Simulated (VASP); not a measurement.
Wanted: the native input for a VASP 6.6.1 run.

- Task: single point
- Functional: PBE
- Potentials or basis: VASP PAW PBE potentials, release 64 (Pt, Se)
- Cutoff: 500 eV
- k mesh: 6 × 6 × 4
- Occupations: fermi-dirac, width 0.05 eV
- Spin: no spin polarisation
- Dipole correction: no
- Further INCAR settings: ALGO = Normal; EDIFF = 1e-06; NBANDS = 18

The structure of PtSe2 lies in POSCAR:

```
PtSe2
1.0
    3.7286599650      0.0000000000      0.0000000000
   -1.8643299825      3.2291142518      0.0000000000
    0.0000000000      0.0000000000      5.2770333951
Pt Se
1 2
Direct
    0.0000000000      0.0000000000      0.0000000000
    0.3333333333      0.6666666667      0.2462223074
    0.6666666667      0.3333333333      0.7537776926
```

The input as run:

INCAR

```
PREC     = Accurate       # precision mode
ENCUT    = 500            # plane-wave cutoff, eV
EDIFF    = 1E-6           # SCF threshold, eV
ISMEAR   = -1             # smearing method
SIGMA    = 0.05           # smearing width, eV
LREAL    = False          # projectors in reciprocal space
LASPH    = True           # aspherical terms in the spheres
NELM     = 120            # most SCF steps
ALGO     = Normal         # electronic algorithm
ISIF     = 2              # what is computed and relaxed
LWAVE    = False          # write WAVECAR
LCHARG   = False          # write CHGCAR
GGA      = PE             # functional
NBANDS   = 18             # bands
GGA_COMPAT= False
```

KPOINTS

```
regular mesh
0
Gamma
  6 6 4
```

Potentials or basis: VASP PAW PBE potentials, release 64 (Pt, Se).

Run with:

```console
$ cat potpaw_PBE.64/Pt/POTCAR potpaw_PBE.64/Se/POTCAR > POTCAR
$ mpirun -np 1 vasp_std > vasp.out
```

It gave:

```
Pressure               : 3.8 GPa
Largest force          : 0.180 eV/Å
Band gap on the k mesh : zero (bands 11 and 12 overlap by 0.15 eV)
```

Caveat: the cell stands under pressure; spin-orbit coupling is left out, which moves the levels of the heavy elements.

Wall time 18 s on 1 thread of Intel Xeon 8481C, with other jobs on the host, peak memory 0.19 GiB.
